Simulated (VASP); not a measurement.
# ZrO2 (Fm-3m) in VASP: vibrations by perturbation theory with PBEsol

Aim: the vibrations by perturbation theory of ZrO2 with PBEsol.

Program: VASP 6.6.1. These are calculated values, not measurements. Logs are shortened: lines on timing, memory, paths and dates and some standing lists are left out, and cuts for length are marked.

### 1 The cell of the first run

Symmetry: Fm-3m, No. 225, cubic system. The conventional cell has a = 5.058 Å, b = 5.058 Å, c = 5.058 Å, α = 90.00°, β = 90.00°, γ = 90.00°. Within 2.9 Å of Zr (site symmetry m-3m) lie 8 O at 2.19 Å. Within 2.9 Å of O (site symmetry -43m) lie 4 Zr at 2.19 Å and 6 O at 2.53 Å.

### 2 Vibrations by perturbation theory, PBEsol

INCAR reads:

```
SYSTEM = ZrO2
ALGO     = Normal         ! electronic algorithm
EDIFF    = 1E-8           ! SCF threshold, eV
ENCUT    = 600            ! plane-wave cutoff, eV
GGA      = PS             ! functional
GGA_COMPAT= .FALSE.      
IBRION   = 8              ! ionic algorithm
ISIF     = 2              ! what is computed and relaxed
ISMEAR   = 0              ! smearing method
LASPH    = .TRUE.         ! aspherical terms in the spheres
LCHARG   = .FALSE.        ! write CHGCAR
LEPSILON = .TRUE.         ! dielectric tensor by DFPT
LREAL    = .FALSE.        ! projectors in reciprocal space
LWAVE    = .FALSE.        ! write WAVECAR
NELM     = 120            ! most SCF steps
NSW      = 1              ! ionic steps
PREC     = Accurate       ! precision mode
SIGMA    = 0.01           ! smearing width, eV
```

KPOINTS reads:

```
k-points
0
G
  8 8 8
  0 0 0
```

POSCAR reads:

```
ZrO2
1.0
    0.0000000000      2.5287552248      2.5287552248
    2.5287552248      0.0000000000      2.5287552248
    2.5287552248      2.5287552248      0.0000000000
Zr O
1 2
Direct
    0.0000000000      0.0000000000      0.0000000000
    0.2500000000      0.2500000000      0.2500000000
    0.7500000000      0.7500000000      0.7500000000
```

Potentials or basis: VASP PAW PBE potentials, release 64 (Zr_sv, O).

Started as:

```bash
> cat potpaw_PBE.64/Zr_sv/POTCAR potpaw_PBE.64/O/POTCAR > POTCAR
> mpirun -np 1 vasp_std > vasp.out
```

OUTCAR:

```text
SYSTEM = ZrO2
   EDIFF = 1E-8
   ENCUT = 600
   GGA = PS
   IBRION = 8
   ISIF = 2
   ISMEAR = 0
   LASPH = .TRUE.
   LEPSILON = .TRUE.
   LREAL = .FALSE.
   NELM = 120
   NSW = 1
   PREC = Accurate

 ion  position               nearest neighbor table
   1  0.000  0.000  0.000-   2 2.19   3 2.19   3 2.19   3 2.19   3 2.19   2 2.19   2 2.19   2 2.19

   2  0.250  0.250  0.250-   1 2.19   1 2.19   1 2.19   1 2.19
   3  0.750  0.750  0.750-   1 2.19   1 2.19   1 2.19   1 2.19

  LATTYP: Found a face centered cubic cell.
 ALAT       =     5.0575104496

  Lattice vectors:

 A1 = (   0.0000000000,   2.5287552248,   2.5287552248)
 A2 = (   2.5287552248,   0.0000000000,   2.5287552248)
 A3 = (   2.5287552248,   2.5287552248,   0.0000000000)

Analysis of symmetry for initial positions (statically):
=====================================================================
 Subroutine PRICEL returns:
 Original cell was already a primitive cell.

 Routine SETGRP: Setting up the symmetry group for a
 face centered cubic supercell.

 Subroutine GETGRP returns: Found 48 space group operations
 (whereof 48 operations were pure point group operations)
 out of a pool of 48 trial point group operations.

The static configuration has the point symmetry O_h .

Analysis of symmetry for dynamics (positions and initial velocities):
=====================================================================
 Subroutine PRICEL returns:
 Original cell was already a primitive cell.

 Routine SETGRP: Setting up the symmetry group for a
 face centered cubic supercell.

 Subroutine GETGRP returns: Found 48 space group operations
 (whereof 48 operations were pure point group operations)
 out of a pool of 48 trial point group operations.

The dynamic configuration has the point symmetry O_h .

 Subroutine INISYM returns: Found 48 space group operations
 (whereof 48 operations are pure point group operations),
 and found     1 'primitive' translations

----------------------------------------------------------------------------------------

                                     Primitive cell

  volume of cell :      32.3408

  direct lattice vectors                    reciprocal lattice vectors
     0.000000000  2.528755225  2.528755225    -0.197725741  0.197725741  0.197725741
     2.528755225  0.000000000  2.528755225     0.197725741 -0.197725741  0.197725741
     2.528755225  2.528755225  0.000000000     0.197725741  0.197725741 -0.197725741

  length of vectors
     3.576199935  3.576199935  3.576199935     0.342471029  0.342471029  0.342471029

  position of ions in fractional coordinates (direct lattice)
     0.000000000  0.000000000  0.000000000
     0.250000000  0.250000000  0.250000000
     0.750000000  0.750000000  0.750000000

  ion indices of the primitive-cell ions
   primitive index   ion index
                 1           1
                 2           2
                 3           3

----------------------------------------------------------------------------------------

 KPOINTS: k-points

Automatic generation of k-mesh.
 Grid dimensions read from file:
[... 623 lines left out ...]

--------------------------------------- Ionic step        3  -------------------------------------------

------------------------ aborting loop because EDIFF is reached ----------------------------------------

 PIEZOELECTRIC TENSOR FIELD DIRECTION 3  (e Angst)
 -----------------------------------------------------------------------------
     0.00013  0.00000  0.00000           ( -0.00000  0.00000  0.00000)
     0.00000  0.00013 -0.00000           (  0.00000 -0.00000  0.00000)
     0.00000 -0.00000 -0.00069           (  0.00000  0.00000 -0.00001)

 PIEZOELECTRIC TENSOR FIELD DIRECTION 3  (C/m^2)
 -----------------------------------------------------------------------------
     0.00007  0.00000  0.00000
     0.00000  0.00007 -0.00000
     0.00000 -0.00000 -0.00034

--------------------------------------- Ionic step        4  -------------------------------------------

------------------------ aborting loop because EDIFF is reached ----------------------------------------

[... ionic steps 5 to 6 ...]

--------------------------------------- Ionic step        7  -------------------------------------------

 Free energy of the ion-electron system (eV)
  ---------------------------------------------------
  ---------------------------------------------------
  free energy    TOTEN  =        -0.36650113 eV

  energy without entropy =       -0.36650113

------------------------ aborting loop because EDIFF is reached ----------------------------------------

 INTERNAL STRAIN TENSOR  FOR ION    2  DIRECTION 1   (eV/Angst):
 -----------------------------------------------------------------------------
    -0.00190  0.00000  0.00000
     0.00000  0.00024 -7.54828
     0.00000 -7.54828  0.00024

 MACROSCOPIC STATIC DIELECTRIC TENSOR (including local field effects in DFT)
 ------------------------------------------------------
           5.840965    -0.000000    -0.000000
           0.000000     5.840965    -0.000000
           0.000000     0.000000     5.840965
 ------------------------------------------------------

 PIEZOELECTRIC TENSOR (including local field effects)  for field in x, y, z        (e  Angst)
          XX          YY          ZZ          XY          YZ          ZX
  --------------------------------------------------------------------------------
  x     0.00000     0.00000     0.00000     0.00000     0.00000     0.00000
  y     0.00000     0.00000     0.00000     0.00000     0.00000     0.00000
  z     0.00000     0.00000     0.00000     0.00000     0.00000     0.00000

 PIEZOELECTRIC TENSOR (including local field effects)  for field in x, y, z        (C/m^2)
          XX          YY          ZZ          XY          YZ          ZX
  --------------------------------------------------------------------------------
  x     0.00000     0.00000     0.00000     0.00000     0.00000     0.00000
  y     0.00000     0.00000     0.00000     0.00000     0.00000     0.00000
  z     0.00000     0.00000     0.00000     0.00000     0.00000     0.00000

 BORN EFFECTIVE CHARGES (including local field effects) (in |e|, cummulative output)
 ---------------------------------------------------------------------------------
 ion    1
    1     5.74632     0.00000     0.00000
    2     0.00000     5.74632     0.00000
    3     0.00000     0.00000     5.74632
 ion    2
    1    -2.87316     0.00000     0.00000
    2     0.00000    -2.87316     0.00000
    3     0.00000     0.00000    -2.87316
 ion    3
    1    -2.87316     0.00000     0.00000
    2     0.00000    -2.87316     0.00000
    3     0.00000     0.00000    -2.87316

 INTERNAL STRAIN TENSOR FOR ION    3 for displacements in x,y,z  (eV/Angst):
          X           Y           Z          XY          YZ          ZX
  --------------------------------------------------------------------------------
  x     0.00000    -0.00000    -0.00000     0.00000     7.54828     0.00000
  y     0.00000     0.00000     0.00000     0.00000     0.00000     7.54828
  z    -0.00000    -0.00000     0.00000     7.54828     0.00000     0.00000

 SECOND DERIVATIVES (NOT SYMMETRIZED)
 ------------------------------------
               1X          1Y          1Z          2X          2Y          2Z          3X          3Y          3Z
  1X    -5.708471    0.000000    0.000000    2.854235    0.000000    0.000000    2.854235    0.000000    0.000000
  1Y     0.000000   -5.708471    0.000000    0.000000    2.854235    0.000000    0.000000    2.854235    0.000000
  1Z     0.000000    0.000000   -5.708471    0.000000    0.000000    2.854235    0.000000    0.000000    2.854235
  2X     2.803224    0.000000    0.000000  -10.988534    0.000000    0.000000    8.185310    0.000000    0.000000
  2Y     0.000000    2.803224    0.000000    0.000000  -10.988534    0.000000    0.000000    8.185310    0.000000
  2Z     0.000000    0.000000    2.803224    0.000000    0.000000  -10.988534    0.000000    0.000000    8.185310
  3X     2.803224    0.000000    0.000000    8.185310    0.000000    0.000000  -10.988534    0.000000    0.000000
  3Y     0.000000    2.803224    0.000000    0.000000    8.185310    0.000000    0.000000  -10.988534    0.000000
  3Z     0.000000    0.000000    2.803224    0.000000    0.000000    8.185310    0.000000    0.000000  -10.988534

 Eigenvectors and eigenvalues of the dynamical matrix
 ----------------------------------------------------

   1 f  =   17.113756 THz   107.528900 2PiTHz  570.853451 cm-1    70.776776 meV
             X         Y         Z           dx          dy          dz
      0.000000  0.000000  0.000000     0.000000   -0.000000   -0.000000
      1.264378  1.264378  1.264378     0.707046   -0.009246    0.000000
      3.793133  3.793133  3.793133    -0.707046    0.009246    0.000000
[... 43 lines left out ...]
   9 f/i=    0.030269 THz     0.190188 2PiTHz    1.009677 cm-1     0.125184 meV
             X         Y         Z           dx          dy          dz
      0.000000  0.000000  0.000000    -0.808397   -0.286907   -0.031628
      1.264378  1.264378  1.264378    -0.341629   -0.121247   -0.013366
      3.793133  3.793133  3.793133    -0.341629   -0.121247   -0.013366

--------------------------------------------------------------------------------------------------------

 MACROSCOPIC STATIC DIELECTRIC TENSOR IONIC CONTRIBUTION
 ------------------------------------------------------
          32.557741    -0.000000     0.000000
          -0.000000    32.557741    -0.000000
           0.000000    -0.000000    32.557741
 ------------------------------------------------------

 ELASTIC MODULI CONTR FROM IONIC RELAXATION (kBar)
 Direction    XX          YY          ZZ          XY          YZ          ZX
 --------------------------------------------------------------------------------
 XX          -0.0000     -0.0000     -0.0000      0.0000      0.0000     -0.0000
 YY          -0.0000     -0.0000     -0.0000      0.0000      0.0000     -0.0000
 ZZ          -0.0000     -0.0000     -0.0000      0.0000      0.0000     -0.0000
 XY           0.0000      0.0000      0.0000   -294.4265     -0.0000      0.0000
 YZ           0.0000      0.0000      0.0000     -0.0000   -294.4265      0.0000
 ZX          -0.0000     -0.0000     -0.0000      0.0000     -0.0000   -294.4265
 --------------------------------------------------------------------------------

 PIEZOELECTRIC TENSOR IONIC CONTR  for field in x, y, z        (C/m^2)
          XX          YY          ZZ          XY          YZ          ZX
  --------------------------------------------------------------------------------
  x     0.00000     0.00000     0.00000     0.00000    -0.00000     0.00000
  y    -0.00000     0.00000    -0.00000    -0.00000    -0.00000    -0.00000
  z     0.00000    -0.00000     0.00000     0.00000    -0.00000     0.00000
```

It took 24 min on 1 thread of Intel Xeon 8259CL, shared host; peak memory 0.34 GiB.

Results:

```yaml
Electronic_dielectric_tensor_diagonal: 5.84
Born_charges_mean_of_the_diagonal: Zr +5.75; O -2.87 e
Highest_phonon_frequency_at_Γ_LO-TO_splitting_left_out: 571 cm⁻¹
```

Phonon frequencies in cm⁻¹ (negative: imaginary):
```tsv
q point	frequencies
(0.000, 0.000, 0.000)	-1 -1 -1 254 254 254 571 571 571
```

Electronic dielectric tensor:
```
5.84 0.00 0.00
0.00 5.84 0.00
0.00 0.00 5.84
```

Born effective charge tensors (e):
atom 1, Zr
```
5.75 0.00 0.00
0.00 5.75 0.00
0.00 0.00 5.75
```
atom 2, O
```
-2.87  0.00  0.00
 0.00 -2.87  0.00
 0.00  0.00 -2.87
```
atom 3, O
```
-2.87  0.00  0.00
 0.00 -2.87  0.00
 0.00  0.00 -2.87
```

Caveat: the cell stands under pressure or tension, which shifts response properties.
